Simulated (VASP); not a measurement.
# PtSe2 in VASP: notebook

The runs below take PtSe2 through single point, with PBE+D3(BJ).

Everything below comes from runs of VASP 6.6.1. Logs are shortened: lines on timing, memory, paths and dates and some standing lists are left out, and cuts for length are marked.

## 1. The cell of the first run

The cell holds a slab with vacuum, 3 atoms: a = 3.521 Å, b = 3.521 Å, c = 32.000 Å, α = 90.00°, β = 90.00°, γ = 120.00°.

## 2. Single point, PBE+D3(BJ)

INCAR

```
ALGO = Normal
DIPOL = 0.5 0.5 0.500
EDIFF = 1E-6
ENCUT = 400
GGA = PE
GGA_COMPAT = F
IDIPOL = 3
ISIF = 2
ISMEAR = 0
IVDW = 12
LASPH = T
LCHARG = F
LDIPOL = T
LREAL = F
LWAVE = F
NBANDS = 18
NELM = 120
NELMDL = -8
PREC = Accurate
SIGMA = 0.02
```

KPOINTS

```
k-points
0
Gamma
  9 9 1
```

POSCAR

```
PtSe2
1.0
    3.5210000000      0.0000000000      0.0000000000
   -1.7605000000      3.0492754467      0.0000000000
    0.0000000000      0.0000000000     32.0000000000
Pt Se
1 2
Direct
    0.0000000000      0.0000000000      0.5000000000
    0.3333333333      0.6666666667      0.5414062500
    0.6666666667      0.3333333333      0.4585937500
```

Potentials or basis: VASP PAW PBE potentials, release 64 (Pt, Se).

Command:

```bash
$ cat potpaw_PBE.64/Pt/POTCAR potpaw_PBE.64/Se/POTCAR > POTCAR
$ mpirun -np 1 vasp_std > vasp.out
```

OUTCAR:

```text
EDIFF = 1E-6
   ENCUT = 400
   GGA = PE
   ISIF = 2
   ISMEAR = 0
   IVDW = 12
   LASPH = T
   LREAL = F
   NELM = 120
   NELMDL = -8
   PREC = Accurate
 IVDW          = 12

 ion  position               nearest neighbor table
   1  0.000  0.000  0.500-   2 2.43   3 2.43   2 2.43   3 2.43   3 2.43   2 2.43
   2  0.333  0.667  0.541-   1 2.43   1 2.43   1 2.43
   3  0.667  0.333  0.459-   1 2.43   1 2.43   1 2.43

  LATTYP: Found a hexagonal cell.
 ALAT       =     3.5210000000
 C/A-ratio  =     9.0883271798

  Lattice vectors:

 A1 = (   3.5210000000,   0.0000000000,   0.0000000000)
 A2 = (  -1.7605000000,   3.0492754467,   0.0000000000)
 A3 = (   0.0000000000,   0.0000000000,  32.0000000000)

Analysis of symmetry for initial positions (statically):
=====================================================================
 Subroutine PRICEL returns:
 Original cell was already a primitive cell.

 Routine SETGRP: Setting up the symmetry group for a
 hexagonal supercell.

 Subroutine GETGRP returns: Found 12 space group operations
 (whereof 12 operations were pure point group operations)
 out of a pool of 24 trial point group operations.

The static configuration has the point symmetry D_3d.

Analysis of symmetry for dynamics (positions and initial velocities):
=====================================================================
 Subroutine PRICEL returns:
 Original cell was already a primitive cell.

 Routine SETGRP: Setting up the symmetry group for a
 hexagonal supercell.

 Subroutine GETGRP returns: Found 12 space group operations
 (whereof 12 operations were pure point group operations)
 out of a pool of 24 trial point group operations.

The dynamic configuration has the point symmetry D_3d.

 Subroutine INISYM returns: Found 12 space group operations
 (whereof 12 operations are pure point group operations),
 and found     1 'primitive' translations

----------------------------------------------------------------------------------------

                                     Primitive cell

  volume of cell :     343.5680

  direct lattice vectors                    reciprocal lattice vectors
     3.521000000  0.000000000  0.000000000     0.284010224  0.163973379  0.000000000
    -1.760500000  3.049275447  0.000000000     0.000000000  0.327946759  0.000000000
     0.000000000  0.000000000 32.000000000     0.000000000  0.000000000  0.031250000

  length of vectors
     3.521000000  3.521000000 32.000000000     0.327946759  0.327946759  0.031250000

  position of ions in fractional coordinates (direct lattice)
     0.000000000  0.000000000  0.500000000
     0.333333333  0.666666667  0.541406250
     0.666666667  0.333333333  0.458593750

  ion indices of the primitive-cell ions
   primitive index   ion index
                 1           1
                 2           2
                 3           3

----------------------------------------------------------------------------------------

 KPOINTS: k-points

Automatic generation of k-mesh.
 Grid dimensions read from file:
 generate k-points for:    9    9    1

 Generating k-lattice:

  Cartesian coordinates                     Fractional coordinates (reciprocal lattice)
     0.031556692  0.018219264  0.000000000     0.111111111 -0.000000000  0.000000000
     0.000000000  0.036438529  0.000000000     0.000000000  0.111111111  0.000000000
     0.000000000  0.000000000  0.031250000     0.000000000  0.000000000  1.000000000

  Length of vectors
     0.036438529  0.036438529  0.031250000

  Shift w.r.t. Gamma in fractional coordinates (k-lattice)
     0.000000000  0.000000000  0.000000000

 Subroutine IBZKPT returns following result:
 ===========================================

 Found     12 irreducible k-points:

 Following reciprocal coordinates:
            Coordinates               Weight
  0.000000  0.000000  0.000000      1.000000
  0.111111  0.000000  0.000000      6.000000
  0.222222  0.000000  0.000000      6.000000
  0.333333 -0.000000  0.000000      6.000000
  0.444444  0.000000  0.000000      6.000000
  0.111111  0.111111  0.000000      6.000000
  0.222222  0.111111  0.000000     12.000000
  0.333333  0.111111  0.000000     12.000000
  0.444444  0.111111  0.000000      6.000000
  0.222222  0.222222  0.000000      6.000000
  0.333333  0.222222  0.000000     12.000000
  0.333333  0.333333  0.000000      2.000000
   k-points           NKPTS =     12   k-points in BZ     NKDIM =     12   number of bands    NBANDS=     18
   number of dos      NEDOS =    301   number of ions     NIONS =      3
   total plane-waves  NPLWV = 120960
   dimension x,y,z NGX =    24 NGY =   24 NGZ =  210
   dimension x,y,z NGXF=    48 NGYF=   48 NGZF=  420
   ions per type =               1   2
   NGX,Y,Z   is equivalent  to a cutoff of  11.33, 11.33, 10.91 a.u.
   NGXF,Y,Z  is equivalent  to a cutoff of  22.66, 22.66, 21.82 a.u.
 SYSTEM =  unknown system
   PREC   = accura    normal or accurate (medium, high low for compatibility)
   ISTART =      0    job   : 0-new  1-cont  2-samecut
   ICHARG =      2    charge: 1-file 2-atom 10-const
   ISPIN  =      1    spin polarized calculation?
   LNONCOLLINEAR =      F non collinear calculations
   LSORBIT =      F    spin-orbit coupling
   LASPH  =      T    aspherical Exc in radial PAW
   ENCUT  =  400.0 eV  29.40 Ry    5.42 a.u.   5.74  5.74 52.18*2*pi/ulx,y,z
   NELM   =    120;   NELMIN=  2; NELMDL= -8     # of ELM steps
   EDIFF  = 0.1E-05   stopping-criterion for ELM
   LREAL  =      F    real-space projection
   EDIFFG = 0.1E-04   stopping-criterion for IOM
   NSW    =      0    number of steps for IOM
   IBRION =     -1    ionic relax: 0-MD 1-quasi-New 2-CG
   NFREE  =      0    steps in history (QN), initial steepest desc. (CG)
   ISIF   =      2    stress and relaxation
   ISYM   =      2    0-nonsym 1-usesym 2-fastsym
   POTIM  = 0.5000    time-step for ionic-motion
   TEBEG  =    0.0;   TEEND  =   0.0 temperature during run
   PSTRESS=    0.0 pullay stress
   NELECT =      22.0000    total number of electrons
   NUPDOWN=      -1.0000    fix difference up-down
   EMIN   =  10.00;   EMAX   =-10.00  energy-range for DOS
   EFERMI =   0.00;   METHOD = LEGACY
   ISMEAR =     0;   SIGMA  =   0.02  broadening in eV -4-tet -1-fermi 0-gaus
   EFERMI_NEDOS =   21; number of points for ismear=-14 and -15
   IALGO  =     38    algorithm
   IMIX   =      4    mixing-type and parameters
     AMIX     =   0.40;   BMIX     =  1.00
     AMIX_MAG =   1.60;   BMIX_MAG =  1.00
  volume/ion in A,a.u.               =     114.52       772.84
  Fermi-wavevector in a.u.,A,eV,Ry     =   0.654955  1.237686  5.836439  0.428966
  Thomas-Fermi vector in A             =   1.725678
   LORBIT       =      0    0 simple, 1 ext, 2 COOP (PROOUT), +10 PAW based schemes
   GGA     = PE    functional components
   LHFCALC =     F    Hartree Fock is set to
   AEXX    =    0.0000 exact exchange contribution
   IVDW    =    12    specifies the selected vdW correction
   LEPSILON=     F    determine dielectric tensor
   LRPA    =     F    only Hartree local field effects (RPA)
 non-spin polarized calculation
 Gauss-broadening in eV      SIGMA  =   0.02
  energy-cutoff  :      400.00
  volume of cell :      343.57
 maximum number of plane-waves:      6266
 NGX is ok and might be reduce to    24
   NGX = 11   NGY = 11   NGZ =105

 number of electron      21.9999998 magnetization

 dipolmoment           0.000000      0.000000     -0.000000 electrons x Angstroem

 Free energy of the ion-electron system (eV)
  ---------------------------------------------------
  ext. energy  EPLUGINS =         0.00000000
  ---------------------------------------------------
  free energy    TOTEN  =       -13.83939528 eV

  energy without entropy =      -13.83939528  energy(sigma->0) =      -13.83939528

 E-fermi :  -3.2945     XC(G=0):  -2.3088

 val. band max:       -3.4187986517   @ k =   0.1111   0.0000   0.0000
 cond. band min:      -2.1261184901   @ k =   0.2222   0.2222   0.0000
 fundamental gap:      1.2926801616
 Fermi energy:        -3.2945439683

 k-point     1 :       0.0000    0.0000    0.0000
  band No.  band energies     occupation
      1     -18.4905      2.00000
      2     -16.3862      2.00000
      3      -9.6052      2.00000
      4      -9.3486      2.00000
      5      -9.3486      2.00000
      6      -6.9991      2.00000
[... 10 lines left out ...]
     17       2.0622      0.00000
     18       2.3724      0.00000

 k-point     2 :       0.1111    0.0000    0.0000
  band No.  band energies     occupation
      1     -18.3238      2.00000
      2     -16.3877      2.00000
      3      -9.4573      2.00000
      4      -9.3925      2.00000
      5      -9.2578      2.00000
      6      -7.2168      2.00000
[... 10 lines left out ...]
     17       2.4576      0.00000
     18       2.6148      0.00000

 k-point     3 :       0.2222    0.0000    0.0000
  band No.  band energies     occupation
      1     -17.8595      2.00000
      2     -16.3941      2.00000
      3      -9.4948      2.00000
      4      -9.0590      2.00000
      5      -8.9701      2.00000
      6      -7.9982      2.00000
[... 10 lines left out ...]
     17       2.7682      0.00000
     18       3.0775      0.00000

 k-point     4 :       0.3333   -0.0000    0.0000
  band No.  band energies     occupation
      1     -17.2337      2.00000
      2     -16.3953      2.00000
      3      -9.7621      2.00000
      4      -8.9424      2.00000
      5      -8.8612      2.00000
      6      -8.2273      2.00000
[... 123 lines left out ...]
      4      -9.2991      2.00000
      5      -8.4309      2.00000
      6      -7.9978      2.00000
[... 10 lines left out ...]
     17       4.2887      0.00000
     18       4.4213      0.00000

 k-point    11 :       0.3333    0.2222    0.0000
  band No.  band energies     occupation
      1     -16.5281      2.00000
      2     -16.3729      2.00000
      3      -9.9972      2.00000
      4      -9.2698      2.00000
      5      -8.5908      2.00000
      6      -7.6934      2.00000
[... 10 lines left out ...]
     17       5.1198      0.00000
     18       5.6196      0.00000

 k-point    12 :       0.3333    0.3333    0.0000
  band No.  band energies     occupation
      1     -16.3754      2.00000
      2     -16.3754      2.00000
      3      -9.5336      2.00000
      4      -9.3299      2.00000
      5      -9.3299      2.00000
      6      -7.5276      2.00000
[... 10 lines left out ...]
     17       5.3373      0.00000
     18       6.1067      0.00000

------------------------ aborting loop because EDIFF is reached ----------------------------------------

 vacuum level on the upper side and lower side of the slab       (xc-potential included)        -0.371        -0.371

 Edisp (eV)   -0.99547

 E8    (eV) :    -0.4565

  FORCE on cell =-STRESS in cart. coord.  units (eV):
  Direction    XX          YY          ZZ          XY          YZ          ZX
  --------------------------------------------------------------------------------------
  -------------------------------------------------------------------------------------
  Total       6.98022     6.98022     4.07640    -0.00000     0.00000     0.00000
  in kB      32.55118    32.55118    19.00966    -0.00000     0.00000     0.00000
  external pressure =       28.04 kB  Pullay stress =        0.00 kB

 VOLUME and BASIS-vectors are now :
 -----------------------------------------------------------------------------
  energy-cutoff  :      400.00
  volume of cell :      343.57
      direct lattice vectors                 reciprocal lattice vectors
     3.521000000  0.000000000  0.000000000     0.284010224  0.163973379  0.000000000
    -1.760500000  3.049275447  0.000000000     0.000000000  0.327946759  0.000000000
     0.000000000  0.000000000 32.000000000     0.000000000  0.000000000  0.031250000

 POSITION                                       TOTAL-FORCE (eV/Angst)
 -----------------------------------------------------------------------------------
      0.00000      0.00000     16.00000         0.000000      0.000000      0.000000
     -0.00000      2.03285     17.32500        -0.000000      0.000000      1.579073
      1.76050      1.01643     14.67500         0.000000      0.000000     -1.579073
 -----------------------------------------------------------------------------------
    total drift:                               -0.000000      0.000000     -0.000000

  FREE ENERGIE OF THE ION-ELECTRON SYSTEM (eV)
  ---------------------------------------------------
  free  energy   TOTEN  =       -14.8348624025 eV

  energy  without entropy=      -14.8348624025  energy(sigma->0) =      -14.83486240

 vacuum level on the upper side and lower side of the slab         1.632         1.632
```

It took 37 s on 1 thread of Intel Xeon 8481C, shared host; peak memory 0.35 GiB.

What came out:

```yaml
Free_energy: -14.8349 eV
Largest_force: 1.579 eV/Å
Band_gap_on_the_k_mesh: 1.29 eV (least direct gap 1.59 eV)
Dispersion_energy_per_atom: -0.332 eV
```

Forces on the atoms (eV/Å):
```
Pt   0.000  0.000  0.000
Se   0.000  0.000  1.579
Se   0.000  0.000 -1.579
```

Caveat: spin-orbit coupling is left out, which moves the levels of the heavy elements.

## 3. Single point, PBE+D3(BJ)

This run uses another cell than the first one.

INCAR

```
SYSTEM = PtSe2
PREC = Accurate ; ENCUT = 400
EDIFF = 1E-6 ; ISMEAR = 0
SIGMA = 0.02 ; LREAL = .FALSE.
LASPH = .TRUE. ; NELM = 120
ALGO = Normal ; ISIF = 2
LWAVE = .FALSE. ; LCHARG = .FALSE.
LDIPOL = .TRUE. ; IDIPOL = 3
DIPOL = 0.5 0.5 0.500 ; GGA = PE
IVDW = 12 ; NBANDS = 18
GGA_COMPAT = .FALSE. ; NELMDL = -8
```

KPOINTS

```
Automatic mesh
0
G
  9 9 1
  0 0 0
```

POSCAR

```
PtSe2
1.0
    3.5830000000      0.0000000000      0.0000000000
   -1.7915000000      3.1029690218      0.0000000000
    0.0000000000      0.0000000000     32.0000000000
Pt Se
1 2
Direct
    0.0000000000      0.0000000000      0.5000000000
    0.3333333333      0.6666666667      0.5440937500
    0.6666666667      0.3333333333      0.4559062500
```

Potentials or basis: VASP PAW PBE potentials, release 64 (Pt, Se).

Command:

```bash
$ cat potpaw_PBE.64/Pt/POTCAR potpaw_PBE.64/Se/POTCAR > POTCAR
$ mpirun -np 1 vasp_std > vasp.out
```

Run time: 88 s. Hardware: 1 thread of Intel Xeon 8481C, shared host; peak memory 0.35 GiB.

Results (log left out):

| Quantity | Value |
| --- | --- |
| Free energy | -15.1012 eV |
| Largest force | 0.170 eV/Å |
| Band gap on the k mesh | 1.06 eV (least direct gap 1.33 eV) |
| Dispersion energy per atom | -0.315 eV |

Forces on the atoms (eV/Å):
```
Pt   0.000  0.000  0.000
Se   0.000  0.000 -0.170
Se   0.000  0.000  0.170
```

Levels at points of the mesh, in eV from the valence-band top:
| k point | band 8 | band 9 | band 10 | band 11 | band 12 | band 13 | band 14 | band 15 |
| --- | --- | --- | --- | --- | --- | --- | --- | --- |
| (0.00, 0.00, 0.00) | -1.85 | -1.26 | 0.00 | 0.00 | 2.79 | 2.79 | 4.26 | 4.90 |

Caveat: spin-orbit coupling is left out, which moves the levels of the heavy elements.
